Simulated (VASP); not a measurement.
# GaN in VASP: a series of runs

GaN is run at these levels: PBE+D3(BJ); tasks: single point.

All numbers are computed with VASP 6.6.1; they aren't measurements. Logs are shortened: lines on timing, memory, paths and dates and some standing lists are left out, and cuts for length are marked.

**1. The cell of the first run**

The cell holds a slab with vacuum, 4 atoms: a = 3.207 Å, b = 3.207 Å, c = 17.500 Å, α = 90.00°, β = 90.00°, γ = 120.00°.

**2. Single point, PBE+D3(BJ)**

INCAR reads:

```
SYSTEM = GaN
ALGO = Normal ; DIPOL = 0.5 0.5 0.374
EDIFF = 1E-6 ; ENCUT = 520
GGA = PE ; GGA_COMPAT = .False.
IDIPOL = 3 ; ISIF = 2
ISMEAR = 0 ; IVDW = 12
LASPH = .True. ; LCHARG = .False.
LDIPOL = .True. ; LREAL = .False.
LWAVE = .False. ; NBANDS = 26
NELM = 120 ; NELMDL = -8
PREC = Accurate ; SIGMA = 0.05
```

KPOINTS reads:

```
k-points
0
Gamma
  9 9 1
  0 0 0
```

POSCAR reads:

```
GaN
1.0
    3.2065727982      0.0000000000      0.0000000000
   -1.6032863991      2.7769735023      0.0000000000
    0.0000000000      0.0000000000     17.5000000000
Ga N
2 2
Direct
    0.3333333333      0.6666666667      0.2571428571
    0.3333333333      0.6666666667      0.4914285714
    0.6666666667      0.3333333333      0.2571428571
    0.0000000000      1.0000000000      0.4914285714
```

Potentials or basis: VASP PAW PBE potentials, release 64 (Ga_d, N).

The run is started by

```bash
> cat potpaw_PBE.64/Ga_d/POTCAR potpaw_PBE.64/N/POTCAR > POTCAR
> mpirun -np 1 vasp_std > vasp.out
```

OUTCAR:

```text
SYSTEM = GaN
   EDIFF = 1E-6
   ENCUT = 520
   GGA = PE
   ISIF = 2
   ISMEAR = 0
   IVDW = 12
   LASPH = .True.
   LREAL = .False.
   NELM = 120
   NELMDL = -8
   PREC = Accurate
 IVDW          = 12

 ion  position               nearest neighbor table
   1  0.333  0.667  0.257-   3 1.85   3 1.85   3 1.85
   2  0.333  0.667  0.491-   4 1.85   4 1.85   4 1.85
   3  0.667  0.333  0.257-   1 1.85   1 1.85   1 1.85
   4  0.000  0.000  0.491-   2 1.85   2 1.85   2 1.85

  LATTYP: Found a hexagonal cell.
 ALAT       =     3.2065727982
 C/A-ratio  =     5.4575402155

  Lattice vectors:

 A1 = (   3.2065727982,   0.0000000000,   0.0000000000)
 A2 = (  -1.6032863991,   2.7769735023,   0.0000000000)
 A3 = (   0.0000000000,   0.0000000000,  17.5000000000)

Analysis of symmetry for initial positions (statically):
=====================================================================
 Subroutine PRICEL returns:
 Original cell was already a primitive cell.

 Routine SETGRP: Setting up the symmetry group for a
 hexagonal supercell.

 Subroutine GETGRP returns: Found 12 space group operations
 (whereof  6 operations were pure point group operations)
 out of a pool of 24 trial point group operations.

The static configuration has the point symmetry C_3v.
 The point group associated with its full space group is D_3d.

Analysis of symmetry for dynamics (positions and initial velocities):
=====================================================================
 Subroutine PRICEL returns:
 Original cell was already a primitive cell.

 Routine SETGRP: Setting up the symmetry group for a
 hexagonal supercell.

 Subroutine GETGRP returns: Found 12 space group operations
 (whereof  6 operations were pure point group operations)
 out of a pool of 24 trial point group operations.

The dynamic configuration has the point symmetry C_3v.
 The point group associated with its full space group is D_3d.

 Subroutine INISYM returns: Found 12 space group operations
 (whereof  6 operations are pure point group operations),
 and found     1 'primitive' translations

----------------------------------------------------------------------------------------

                                     Primitive cell

  volume of cell :     155.8299

  direct lattice vectors                    reciprocal lattice vectors
     3.206572798  0.000000000  0.000000000     0.311859441  0.180052132  0.000000000
    -1.603286399  2.776973502  0.000000000     0.000000000  0.360104264  0.000000000
     0.000000000  0.000000000 17.500000000     0.000000000  0.000000000  0.057142857

  length of vectors
     3.206572798  3.206572798 17.500000000     0.360104264  0.360104264  0.057142857

  position of ions in fractional coordinates (direct lattice)
     0.333333333  0.666666667  0.257142857
     0.333333333  0.666666667  0.491428571
     0.666666667  0.333333333  0.257142857
     0.000000000  0.000000000  0.491428571

  ion indices of the primitive-cell ions
   primitive index   ion index
                 1           1
                 2           2
                 3           3
                 4           4

----------------------------------------------------------------------------------------

 KPOINTS: k-points

Automatic generation of k-mesh.
 Grid dimensions read from file:
 generate k-points for:    9    9    1

 Generating k-lattice:

  Cartesian coordinates                     Fractional coordinates (reciprocal lattice)
     0.034651049  0.020005792  0.000000000     0.111111111 -0.000000000  0.000000000
     0.000000000  0.040011585  0.000000000     0.000000000  0.111111111  0.000000000
     0.000000000  0.000000000  0.057142857     0.000000000  0.000000000  1.000000000

  Length of vectors
     0.040011585  0.040011585  0.057142857

  Shift w.r.t. Gamma in fractional coordinates (k-lattice)
     0.000000000  0.000000000  0.000000000

 Subroutine IBZKPT returns following result:
 ===========================================

 Found     12 irreducible k-points:

 Following reciprocal coordinates:
            Coordinates               Weight
  0.000000  0.000000  0.000000      1.000000
  0.111111  0.000000  0.000000      6.000000
  0.222222 -0.000000  0.000000      6.000000
  0.333333  0.000000  0.000000      6.000000
  0.444444 -0.000000  0.000000      6.000000
  0.111111  0.111111  0.000000      6.000000
  0.222222  0.111111  0.000000     12.000000
  0.333333  0.111111  0.000000     12.000000
  0.444444  0.111111  0.000000      6.000000
  0.222222  0.222222  0.000000      6.000000
  0.333333  0.222222  0.000000     12.000000
  0.333333  0.333333  0.000000      2.000000
   k-points           NKPTS =     12   k-points in BZ     NKDIM =     12   number of bands    NBANDS=     26
   number of dos      NEDOS =    301   number of ions     NIONS =      4
   total plane-waves  NPLWV =  80640
   dimension x,y,z NGX =    24 NGY =   24 NGZ =  140
   dimension x,y,z NGXF=    48 NGYF=   48 NGZF=  280
   ions per type =               2   2
   NGX,Y,Z   is equivalent  to a cutoff of  12.44, 12.44, 13.30 a.u.
   NGXF,Y,Z  is equivalent  to a cutoff of  24.89, 24.89, 26.60 a.u.
 SYSTEM =  GaN
   PREC   = accura    normal or accurate (medium, high low for compatibility)
   ISTART =      0    job   : 0-new  1-cont  2-samecut
   ICHARG =      2    charge: 1-file 2-atom 10-const
   ISPIN  =      1    spin polarized calculation?
   LNONCOLLINEAR =      F non collinear calculations
   LSORBIT =      F    spin-orbit coupling
   LASPH  =      T    aspherical Exc in radial PAW
   ENCUT  =  520.0 eV  38.22 Ry    6.18 a.u.   5.96  5.96 32.54*2*pi/ulx,y,z
   NELM   =    120;   NELMIN=  2; NELMDL= -8     # of ELM steps
   EDIFF  = 0.1E-05   stopping-criterion for ELM
   LREAL  =      F    real-space projection
   EDIFFG = 0.1E-04   stopping-criterion for IOM
   NSW    =      0    number of steps for IOM
   IBRION =     -1    ionic relax: 0-MD 1-quasi-New 2-CG
   NFREE  =      0    steps in history (QN), initial steepest desc. (CG)
   ISIF   =      2    stress and relaxation
   ISYM   =      2    0-nonsym 1-usesym 2-fastsym
   POTIM  = 0.5000    time-step for ionic-motion
   TEBEG  =    0.0;   TEEND  =   0.0 temperature during run
   PSTRESS=    0.0 pullay stress
   NELECT =      36.0000    total number of electrons
   NUPDOWN=      -1.0000    fix difference up-down
   EMIN   =  10.00;   EMAX   =-10.00  energy-range for DOS
   EFERMI =   0.00;   METHOD = LEGACY
   ISMEAR =     0;   SIGMA  =   0.05  broadening in eV -4-tet -1-fermi 0-gaus
   EFERMI_NEDOS =   21; number of points for ismear=-14 and -15
   IALGO  =     38    algorithm
   IMIX   =      4    mixing-type and parameters
     AMIX     =   0.40;   BMIX     =  1.00
     AMIX_MAG =   1.60;   BMIX_MAG =  1.00
  volume/ion in A,a.u.               =      38.96       262.90
  Fermi-wavevector in a.u.,A,eV,Ry     =   1.004520  1.898268 13.729108  1.009061
  Thomas-Fermi vector in A             =   2.137141
   LORBIT       =      0    0 simple, 1 ext, 2 COOP (PROOUT), +10 PAW based schemes
   GGA     = PE    functional components
   LHFCALC =     F    Hartree Fock is set to
   AEXX    =    0.0000 exact exchange contribution
   IVDW    =    12    specifies the selected vdW correction
   LEPSILON=     F    determine dielectric tensor
   LRPA    =     F    only Hartree local field effects (RPA)
 non-spin polarized calculation
 Gauss-broadening in eV      SIGMA  =   0.05
  energy-cutoff  :      520.00
  volume of cell :      155.83
 maximum number of plane-waves:      4254
 NGX is ok and might be reduce to    24
   NGX = 11   NGY = 11   NGZ = 65

 dipolmoment           0.000000      0.000000      0.000062 electrons x Angstroem

 number of electron      35.9999985 magnetization

 dipolmoment           0.000000      0.000000     -0.000003 electrons x Angstroem

 Free energy of the ion-electron system (eV)
  ---------------------------------------------------
  ext. energy  EPLUGINS =         0.00000000
  ---------------------------------------------------
  free energy    TOTEN  =       -22.91311336 eV

  energy without entropy =      -22.91311336  energy(sigma->0) =      -22.91311336

 E-fermi :  -2.0624     XC(G=0):  -4.5553

 val. band max:       -2.3038860158   @ k =   0.3333   0.3333   0.0000
 cond. band min:      -0.4261382496   @ k =   0.0000   0.0000   0.0000
 fundamental gap:      1.8777477662
 Fermi energy:        -2.0623508482

 k-point     1 :       0.0000    0.0000    0.0000
  band No.  band energies     occupation
      1     -17.5890      2.00000
      2     -17.5731      2.00000
      3     -15.6549      2.00000
      4     -15.6549      2.00000
      5     -15.6546      2.00000
      6     -15.6546      2.00000
[... 18 lines left out ...]
     25       5.2871      0.00000
     26       7.3761      0.00000

 k-point     2 :       0.1111    0.0000    0.0000
  band No.  band energies     occupation
      1     -17.4961      2.00000
      2     -17.4816      2.00000
      3     -15.6608      2.00000
      4     -15.6605      2.00000
      5     -15.6204      2.00000
      6     -15.6201      2.00000
[... 18 lines left out ...]
     25       5.3487      0.00000
     26       7.5528      0.00000

 k-point     3 :       0.2222   -0.0000    0.0000
  band No.  band energies     occupation
      1     -17.2743      2.00000
      2     -17.2636      2.00000
      3     -15.6585      2.00000
      4     -15.6569      2.00000
      5     -15.5308      2.00000
      6     -15.5306      2.00000
[... 18 lines left out ...]
     25       5.5412      0.00000
     26       6.7788      0.00000

 k-point     4 :       0.3333    0.0000    0.0000
  band No.  band energies     occupation
      1     -17.0616      2.00000
      2     -17.0555      2.00000
      3     -15.6245      2.00000
      4     -15.6209      2.00000
      5     -15.5059      2.00000
      6     -15.5023      2.00000
[... 18 lines left out ...]
     25       5.8843      0.00000
     26       6.6760      0.00000

 k-point     5 :       0.4444   -0.0000    0.0000
  band No.  band energies     occupation
      1     -16.9543      2.00000
      2     -16.9519      2.00000
      3     -15.5870      2.00000
      4     -15.5816      2.00000
      5     -15.5319      2.00000
      6     -15.5278      2.00000
[... 18 lines left out ...]
     25       6.6906      0.00000
     26       7.1290      0.00000

 k-point     6 :       0.1111    0.1111    0.0000
  band No.  band energies     occupation
      1     -17.3383      2.00000
      2     -17.3264      2.00000
      3     -15.6672      2.00000
      4     -15.6662      2.00000
      5     -15.5548      2.00000
      6     -15.5544      2.00000
[... 18 lines left out ...]
     25       5.4586      0.00000
     26       6.9850      0.00000

 k-point     7 :       0.2222    0.1111    0.0000
  band No.  band energies     occupation
      1     -17.1217      2.00000
      2     -17.1139      2.00000
      3     -15.6558      2.00000
      4     -15.6533      2.00000
      5     -15.4889      2.00000
      6     -15.4858      2.00000
[... 18 lines left out ...]
     25       6.0059      0.00000
     26       6.5079      0.00000

 k-point     8 :       0.3333    0.1111    0.0000
  band No.  band energies     occupation
      1     -16.9682      2.00000
      2     -16.9644      2.00000
      3     -15.6197      2.00000
      4     -15.6154      2.00000
      5     -15.5197      2.00000
      6     -15.5160      2.00000
[... 18 lines left out ...]
     25       6.3342      0.00000
     26       6.9558      0.00000

 k-point     9 :       0.4444    0.1111    0.0000
  band No.  band energies     occupation
      1     -16.9188      2.00000
      2     -16.9173      2.00000
      3     -15.5990      2.00000
      4     -15.5937      2.00000
      5     -15.5316      2.00000
      6     -15.5277      2.00000
[... 18 lines left out ...]
     25       7.0459      0.00000
     26       7.2476      0.00000

 k-point    10 :       0.2222    0.2222    0.0000
  band No.  band energies     occupation
      1     -16.9690      2.00000
      2     -16.9646      2.00000
      3     -15.6478      2.00000
      4     -15.6442      2.00000
      5     -15.5100      2.00000
      6     -15.5068      2.00000
[... 18 lines left out ...]
     25       6.1563      0.00000
     26       6.8515      0.00000

 k-point    11 :       0.3333    0.2222    0.0000
  band No.  band energies     occupation
      1     -16.8836      2.00000
      2     -16.8819      2.00000
      3     -15.6308      2.00000
      4     -15.6260      2.00000
      5     -15.5210      2.00000
      6     -15.5181      2.00000
[... 18 lines left out ...]
     25       6.8098      0.00000
     26       7.3804      0.00000

 k-point    12 :       0.3333    0.3333    0.0000
  band No.  band energies     occupation
      1     -16.8489      2.00000
      2     -16.8489      2.00000
      3     -15.6363      2.00000
      4     -15.6313      2.00000
      5     -15.5160      2.00000
      6     -15.5160      2.00000
[... 18 lines left out ...]
     25       7.0156      0.00000
     26       7.0157      0.00000

------------------------ aborting loop because EDIFF is reached ----------------------------------------

 vacuum level on the upper side and lower side of the slab       (xc-potential included)        -0.126        -0.129

 Edisp (eV)   -0.47273

 E8    (eV) :    -0.1957

  FORCE on cell =-STRESS in cart. coord.  units (eV):
  Direction    XX          YY          ZZ          XY          YZ          ZX
  --------------------------------------------------------------------------------------
  -------------------------------------------------------------------------------------
  Total      -0.22912    -0.22912    -0.31389     0.00000     0.00000     0.00000
  in kB      -2.35568    -2.35568    -3.22733     0.00000     0.00000     0.00000
  external pressure =       -2.65 kB  Pullay stress =        0.00 kB

 VOLUME and BASIS-vectors are now :
 -----------------------------------------------------------------------------
  energy-cutoff  :      520.00
  volume of cell :      155.83
      direct lattice vectors                 reciprocal lattice vectors
     3.206572798  0.000000000  0.000000000     0.311859441  0.180052132  0.000000000
    -1.603286399  2.776973502  0.000000000     0.000000000  0.360104264  0.000000000
     0.000000000  0.000000000 17.500000000     0.000000000  0.000000000  0.057142857

 POSITION                                       TOTAL-FORCE (eV/Angst)
 -----------------------------------------------------------------------------------
     -0.00000      1.85132      4.50000        -0.000000      0.000000      0.065788
     -0.00000      1.85132      8.60000        -0.000000      0.000000     -0.065788
      1.60329      0.92566      4.50000         0.000000      0.000000      0.001671
      0.00000      0.00000      8.60000        -0.000000      0.000000     -0.001671
 -----------------------------------------------------------------------------------
    total drift:                               -0.000000      0.000000     -0.000097

  FREE ENERGIE OF THE ION-ELECTRON SYSTEM (eV)
  ---------------------------------------------------
  free  energy   TOTEN  =       -23.3858465976 eV

  energy  without entropy=      -23.3858465976  energy(sigma->0) =      -23.38584660

 vacuum level on the upper side and lower side of the slab         2.890         2.889
```

Wall time 2.2 min (1 thread of Intel Xeon 8259CL, shared host); peak memory 0.27 GiB.

What came out:

```
Free energy                : -23.3858 eV
Largest force              : 0.066 eV/Å
Band gap on the k mesh     : 1.88 eV (least direct gap 2.17 eV)
Dispersion energy per atom : -0.118 eV
```

Forces in eV/Å, atoms in the order of the input:
```
Ga   0.000  0.000  0.066
Ga   0.000  0.000 -0.066
N    0.000  0.000  0.002
N    0.000  0.000 -0.002
```

**3. Single point, PBE+D3(BJ) (layers slid over each other)**

INCAR reads:

```
SYSTEM = GaN
PREC     = Accurate       ! precision mode
ENCUT    = 520            ! plane-wave cutoff, eV
EDIFF    = 1E-6           ! SCF threshold, eV
ISMEAR   = 0              ! smearing method
SIGMA    = 0.05           ! smearing width, eV
LREAL    = .FALSE.        ! projectors in reciprocal space
LASPH    = .TRUE.         ! aspherical terms in the spheres
NELM     = 120            ! most SCF steps
ALGO     = Normal         ! electronic algorithm
ISIF     = 2              ! what is computed and relaxed
LWAVE    = .FALSE.        ! write WAVECAR
LCHARG   = .TRUE.         ! write CHGCAR
LDIPOL   = .TRUE.       
IDIPOL   = 3            
DIPOL    = 0.5 0.5 0.374
GGA      = PE             ! functional
IVDW     = 12             ! dispersion correction
LELF     = .TRUE.         ! ELF
LVHAR    = .TRUE.       
LVACPOTAV= .TRUE.       
NBANDS   = 26             ! bands
GGA_COMPAT= .FALSE.      
NELMDL   = -8
```

KPOINTS reads:

```
Automatic mesh
0
G
  9 9 1
  0 0 0
```

POSCAR reads:

```
GaN
1.0
    3.2065727982      0.0000000000      0.0000000000
   -1.6032863991      2.7769735023      0.0000000000
    0.0000000000      0.0000000000     17.5000000000
Ga N
2 2
Direct
    0.3333333333      0.6666666667      0.2571428571
    0.6666666667      1.3333333333      0.4914285714
    0.6666666667      0.3333333333      0.2571428571
    0.3333333333      1.6666666667      0.4914285714
```

Potentials or basis: VASP PAW PBE potentials, release 64 (Ga_d, N).

The run is started by

```bash
> cat potpaw_PBE.64/Ga_d/POTCAR potpaw_PBE.64/N/POTCAR > POTCAR
> mpirun -np 1 vasp_std > vasp.out
```

It took 2.2 min on 1 thread of Intel Xeon 8259CL, shared host; peak memory 0.27 GiB.

It converged, with:

* Free energy: -23.4119 eV
* Largest force: 0.105 eV/Å
* Band gap on the k mesh: 1.93 eV (least direct gap 2.20 eV)
* Dispersion energy per atom: -0.118 eV

Forces on the atoms (eV/Å):
```
Ga   0.000  0.000  0.105
Ga   0.000  0.000 -0.105
N    0.000  0.000  0.019
N    0.000  0.000 -0.019
```

Levels at points of the mesh, in eV from the valence-band top:
| k point | band 16 | band 17 | band 18 | band 19 | band 20 | band 21 |
| --- | --- | --- | --- | --- | --- | --- |
| (0.00, 0.00, 0.00) | -0.28 | -0.27 | -0.27 | 1.93 | 2.71 | 4.84 |

Caveat: the cell differs from its parent crystal (layers slid over each other).

[end of part 1 of 2]
